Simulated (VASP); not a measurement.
A run of VASP 6.6.1 is set up as follows.

Contents of INCAR:

```
SYSTEM = Hf
ALGO = Normal
EDIFF = 1E-7
EDIFFG = -0.004
ENCUT = 500
GGA = PS
GGA_COMPAT = .False.
IBRION = 2
ISIF = 3
ISMEAR = 0
LASPH = .True.
LCHARG = .False.
LREAL = .False.
LWAVE = .False.
NELM = 120
NELMIN = 4
NSW = 70
PREC = Accurate
PSTRESS = 1000.0
SIGMA = 0.1
```

Contents of KPOINTS:

```
k-points
0
Gamma
  18 18 18
  0 0 0
```

POSCAR

```
Hf
1.0
   -1.5404483360      1.5404483360      1.5404483360
    1.5404483360     -1.5404483360      1.5404483360
    1.5404483360      1.5404483360     -1.5404483360
Hf
1
Direct
    0.0000000000      0.0000000000      0.0000000000
```

Potentials or basis: VASP PAW PBE potentials, release 64 (Hf_pv).

Run with:

```console
$ cat potpaw_PBE.64/Hf_pv/POTCAR > POTCAR
$ mpirun -np 1 vasp_std > vasp.out
```

**Question.** Predict the band gap on the k mesh.

**Answer.** Zero (bands 5 and 6 overlap by 2.95 eV).

**Question.** Estimate the space group after relaxing (to 0.1 Å).

**Answer.** Im-3m (No. 229).

**Question.** Estimate the relaxed cell.

**Answer.** a = 2.606 Å, b = 2.606 Å, c = 2.606 Å, α = 109.47°, β = 109.47°, γ = 109.47°.

The path:
| step | energy change (eV) | largest force (eV/Å) | pressure (GPa) | volume (Å³) |
| --- | --- | --- | --- | --- |
| 1 | 0.0000 | 0.0000 | 73.86 | 14.62 |
| 2 | 4.4336 | 0.0000 | 297.03 | 10.13 |
| 3 | 0.4685 | 0.0000 | 96.62 | 13.74 |
| 4 | 0.5235 | 0.0000 | 99.18 | 13.65 |
| 5 | 0.5411 | 0.0000 | 99.99 | 13.62 |

Caveat: the cell is relaxed towards a set pressure, so the run minimises the enthalpy, not the energy; the PAW data sets were made with another functional, which shifts forces and pressure a little; spin-orbit coupling is left out, which moves the levels of the heavy elements.

Run time: the PBEsol cell relaxation behind this took 53 s of wall time on one MPI rank of Intel Xeon 8481C. The host was shared with other jobs.
